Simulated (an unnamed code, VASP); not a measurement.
One calculation of InGa3P4, two programs

```
CELL_PARAMETERS angstrom
-2.72169 2.72169 5.44337
2.72169 -2.72169 5.44337
2.72169 2.72169 -5.44337
ATOMIC_POSITIONS crystal
In 0.00000 0.00000 0.00000
Ga 0.75000 0.25000 0.50000
Ga 0.25000 0.75000 0.50000
Ga 0.50000 0.50000 0.00000
P 0.50000 0.00000 0.50000
P 0.00000 0.50000 0.50000
P 0.25000 0.25000 0.00000
P 0.75000 0.75000 0.00000
```

Alike in both runs: task single point; functional PBE; k mesh 4 × 4 × 4; occupations gaussian, width 0.1 eV; no spin polarisation.

|  | VASP | unnamed code |
| --- | --- | --- |
| version | VASP 6.6.1 | unnamed code |
| potentials or method | VASP PAW PBE potentials, release 64 (In_d, Ga_d, P) | scalar-relativistic, plane waves, PAW |
| plane-wave cutoff (eV) | 520 | 420 |
| valence electrons in the cell | 72 | 72 |

```csv
,VASP,unnamed code,unnamed code less VASP
gap on the k mesh at the Fermi level (eV),none,none,-
pressure (GPa),-6.0,-6.0,-0.03
"traceless stress, the component that is largest in VASP (GPa)",-0.55,-0.55,0.000
rms of the force components (eV/Å),0.125,0.126,+0.0008
```

Atom by atom the forces differ by 0.001 eV/Å (rms over components). A gap of «none» marks a metal or a gap that the smearing closes. With one functional, cell and mesh, what is left measures potentials, basis and numerics.

The k mesh is coarse, so the values compare programs but aren't converged.

Time and hardware:

- unnamed code: 11 s of wall time on 1 thread of an Intel Xeon at 2.5 GHz (Skylake/Cascade Lake), started by `dft run input.yaml --threads 1 --pin off --max-ram 2560MiB --backend cpu --events-out ev --progress --plain --runs-dir out`.

Each time is that of a single run on a shared host, so it is rough. A time includes anything else that the run computed. The unnamed code was a development build. These times show the scale of the cost.
